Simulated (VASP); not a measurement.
A run of VASP 6.6.1 is set up as follows.

File INCAR:

```
ALGO = Normal ; EDIFF = 1E-6
ENCUT = 520 ; GGA = PS
ISIF = 2 ; ISMEAR = 0
LASPH = True ; LCHARG = False
LREAL = False ; LWAVE = False
NBANDS = 35 ; NELM = 80
PREC = Accurate ; SIGMA = 0.05
```

The input KPOINTS:

```
k-points
0
Gamma
  6 6 8
```

POSCAR

```
SnO2
1.0
    4.6890866457      0.0000000000      0.0000000000
    0.0000000000      4.6890866457      0.0000000000
    0.0000000000      0.0000000000      3.1577393212
Sn O
2 4
Direct
    0.0000000000      0.0000000000      0.0000000000
    0.5000000000      0.5000000000      0.5000000000
    0.2767458494      0.3358502854      0.0000000000
    0.2232541506      0.8358502854      0.5000000000
    0.7232541506      0.6641497146      0.0000000000
    0.7767458494      0.1641497146      0.5000000000
```

Potentials or basis: VASP PAW PBE potentials, release 64 (Sn_d, O).

Run with:

```bash
$ cat potpaw_PBE.64/Sn_d/POTCAR potpaw_PBE.64/O/POTCAR > POTCAR
$ mpirun -np 1 vasp_std > vasp.out
```

**Question.** Predict the largest force.

**Answer.** 0.116 eV/Å.

**Question.** Estimate the band gap on the k mesh.

**Answer.** 1.68 eV (least direct gap 1.69 eV).

**Question.** What does it give for the pressure?

**Answer.** 10.0 GPa.

Stress tensor (GPa, compression positive):
```
 8.05  0.00  0.00
 0.00  9.83  0.00
 0.00  0.00 12.17
```

Caveat: the cell differs from its parent crystal (atoms displaced along a vibrational mode, the cell strained); the cell stands under pressure; the PAW data sets were made with another functional, which shifts forces and pressure a little; spin-orbit coupling is left out, which moves the levels of the heavy elements.

Time and hardware: the PBEsol single point behind this (6 atoms in its input) needed 1.9 min on one MPI rank of Intel Xeon Platinum 8259CL (Skylake/Cascade Lake). The host was shared with other jobs.
